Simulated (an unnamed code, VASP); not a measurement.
# Two plane-wave programs on RbSrCl3

Contents of INCAR:

```
PREC = Accurate ; ENCUT = 520
EDIFF = 1E-7 ; ISMEAR = 0
SIGMA = 0.05 ; LREAL = F
LASPH = T ; NELM = 80
ALGO = Normal ; ISIF = 2
LWAVE = F ; LCHARG = T
LELF = T ; LVHAR = T
NBANDS = 28
```

KPOINTS

```
regular mesh
0
Gamma
  4 4 4
```

POSCAR

```
RbSrCl3
1.0
    5.6963040000      0.0000000000      0.0000000000
    0.0000000000      5.6963040000      0.0000000000
    0.0000000000      0.0000000000      5.6963040000
Rb Sr Cl
1 1 3
Direct
    0.5000000000      0.5000000000      0.5768041874
    0.0000000000      0.0000000000      0.0000000000
    0.5000000000      0.0000000000      0.0000000000
    0.0000000000      0.5000000000      0.0000000000
    0.0000000000      0.0000000000      0.5000000000
```

Input for the unnamed code:

```yaml
crystal:
  lattice:
    - [5.696304, 0.0, 0.0]
    - [0.0, 5.696304, 0.0]
    - [0.0, 0.0, 5.696304]
  atoms:
    - { symbol: Rb, position: [0.5, 0.5, 0.5768041874] }
    - { symbol: Sr, position: [0.0, 0.0, 0.0] }
    - { symbol: Cl, position: [0.5, 0.0, 0.0] }
    - { symbol: Cl, position: [0.0, 0.5, 0.0] }
    - { symbol: Cl, position: [0.0, 0.0, 0.5] }
basis:
  ecutwfc: 420
kpoints:
  mp_grid: { grid: [4, 4, 4] }
hamiltonian:
  xc: lda
scf:
  occupations: { method: gaussian, width: 0.05 }
output:
  forces: true
  stress: true
  eigenvalues: true
```

Change from the starting cell: all Rb atoms moved +0.438 Å, as atom 1 along Cartesian [0 0 1].

Alike in both runs: task single point; functional LDA; k mesh 4 × 4 × 4; occupations gaussian, width 0.05 eV; no spin polarisation.

|  | VASP | unnamed code |
| --- | --- | --- |
| version | VASP 6.6.1 | unnamed code |
| potentials or method | VASP PAW LDA potentials, release 64 (Rb_sv, Sr_sv, Cl) | scalar-relativistic, plane waves, PAW |
| plane-wave cutoff (eV) | 520 | 420 |
| valence electrons in the cell | 40 | 40 |

```csv
,VASP,unnamed code,unnamed code less VASP
gap on the k mesh at the Fermi level (eV),4.27,4.26,-0.009
least direct gap on the mesh (eV),4.48,4.48,-0.001
pressure (GPa),-2.1,-2.2,-0.07
rms of the force components (eV/Å),0.067,0.067,+0.0003
```

LDA's correlation is that of Perdew and Zunger in VASP and of Perdew and Wang (1992) in the unnamed code. Atom by atom the forces differ by 0.000 eV/Å (rms over components).
